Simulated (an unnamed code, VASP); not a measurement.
# One calculation of NaOs, two programs

Contents of INCAR:

```
PREC = Accurate
ENCUT = 600
EDIFF = 1E-7
ISMEAR = 0
SIGMA = 0.1
LREAL = F
LASPH = T
NELM = 120
ALGO = Normal
ISIF = 3
LWAVE = F
LCHARG = F
GGA = PE
IBRION = 2
NSW = 100
EDIFFG = -0.01
GGA_COMPAT = F
NELMIN = 4
```

Contents of KPOINTS:

```
Automatic mesh
0
Gamma
  6 8 4
```

The input POSCAR:

```
NaOs
1.0
    5.2558755086      0.0000000000      0.0000000000
    0.0000000000      4.0563049299      0.0000000000
   -0.0101458417      0.0000000000      9.3526122123
Na Os
4 4
Direct
    0.6240712547      0.2500000000      0.7289834725
    0.1209070524      0.7500000000      0.6602070733
    0.8790929476      0.2500000000      0.3397929267
    0.3759287453      0.7500000000      0.2710165275
    0.6251071081      0.2500000000      0.0469350853
    0.1256677238      0.2500000000      0.0417194529
    0.3748928919      0.7500000000      0.9530649147
    0.8743322762      0.7500000000      0.9582805471
```

Input for the unnamed code:

```yaml
crystal:
  lattice:
    - [5.2558755086, 0.0, 0.0]
    - [0.0, 4.0563049299, 0.0]
    - [-0.0101458417, 0.0, 9.3526122123]
  atoms:
    - { symbol: Na, position: [0.6240712547, 0.25, 0.7289834725] }
    - { symbol: Na, position: [0.1209070524, 0.75, 0.6602070733] }
    - { symbol: Na, position: [0.8790929476, 0.25, 0.3397929267] }
    - { symbol: Na, position: [0.3759287453, 0.75, 0.2710165275] }
    - { symbol: Os, position: [0.6251071081, 0.25, 0.0469350853] }
    - { symbol: Os, position: [0.1256677238, 0.25, 0.0417194529] }
    - { symbol: Os, position: [0.3748928919, 0.75, 0.9530649147] }
    - { symbol: Os, position: [0.8743322762, 0.75, 0.9582805471] }
basis:
  ecutwfc: 420
kpoints:
  mp_grid: { grid: [6, 8, 4] }
hamiltonian:
  xc: pbe
scf:
  occupations: { method: gaussian, width: 0.1 }
output:
  forces: true
  stress: true
  eigenvalues: true
  write_density: true
  write_potential: true
  elf: true
  volumetric_format: npy
relax:
  adjacent_minimum: "off"
  f_tol: 0.01
  max_steps: 80
  cell: { stress_tol: 0.05 }
```

Change from the starting cell: the structure that the rattled cell fell into.

Alike in both runs: task relaxation of cell and atoms; functional PBE; k mesh 6 × 8 × 4; occupations gaussian, width 0.1 eV; no spin polarisation.

```csv
,VASP,unnamed code
version,VASP 6.6.1,unnamed code
potentials or method,"VASP PAW PBE potentials, release 64 (Na_pv, Os)","scalar-relativistic, plane waves, PAW"
plane-wave cutoff (eV),600,420
valence electrons in the cell,60,100
```

```csv
,VASP,unnamed code,unnamed code less VASP
"gap on the k mesh at the Fermi level, each at its own relaxed structure (eV)",none,none,-
relaxed volume (Å³/atom),24.90,24.97,+0.072
relaxed length of the cell vector where the two differ most in proportion (Å),4.037,4.044,+0.0064
```

A gap of «none» marks a metal or a gap that the smearing closes. VASP's potentials hold 60 valence electrons a cell and the unnamed code's 100, so a difference there can come from the potentials and not from the codes.

Neither program's run includes spin-orbit coupling.

Cost of the runs:

- unnamed code: 33 s of wall time on 4 threads of an Intel Xeon 6975P-C (Granite Rapids), started by `dft run input.yaml --threads 4 --pin off --max-ram 10240MiB --backend cpu --events-out ev --progress --plain --runs-dir out`.

Each run was timed once on a host shared with other jobs, which can slow it. The unnamed code's time covers its whole relaxation, of 5 steps. The unnamed code was a development build.
